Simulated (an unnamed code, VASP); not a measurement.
## One calculation of Os, two programs

```
Os
1.0
     2.79905    0.00000    0.00000
    -1.39952    2.42405    0.00000
     0.00000    0.00000    4.41013
Os
2
Direct
  0.33333 0.66667 0.25000
  0.66667 0.33333 0.75000
```

Alike in both runs: task single point; functional revPBE; k mesh 21 × 21 × 12; occupations fermi-dirac, width 0.1 eV; no spin polarisation.

|  | VASP | unnamed code |
| --- | --- | --- |
| version | VASP 6.6.1 | unnamed code |
| potentials or method | VASP PAW PBE potentials, release 64 (Os) | plane waves (420 eV) with PAW, scalar-relativistic |
| plane-wave cutoff (eV) | 520 | 420 |
| valence electrons in the cell | 16 | 32 |

The unnamed code gave:

| Quantity | Value |
| --- | --- |
| pressure (GPa) | -13.8 |
| traceless stress, the component that is largest in VASP (GPa) | -0.15 |

Q: Estimate VASP's values.

A: Pressure (GPa): -14.3; traceless stress, the component that is largest in VASP (GPa): -0.22.

VASP's potentials were made for PBE, not for revPBE. With one functional, cell and mesh, what is left measures potentials, basis and numerics. VASP's potentials hold 16 valence electrons a cell and the unnamed code's 32, so a difference there can come from the potentials and not from the codes.

Spin-orbit coupling is off throughout.
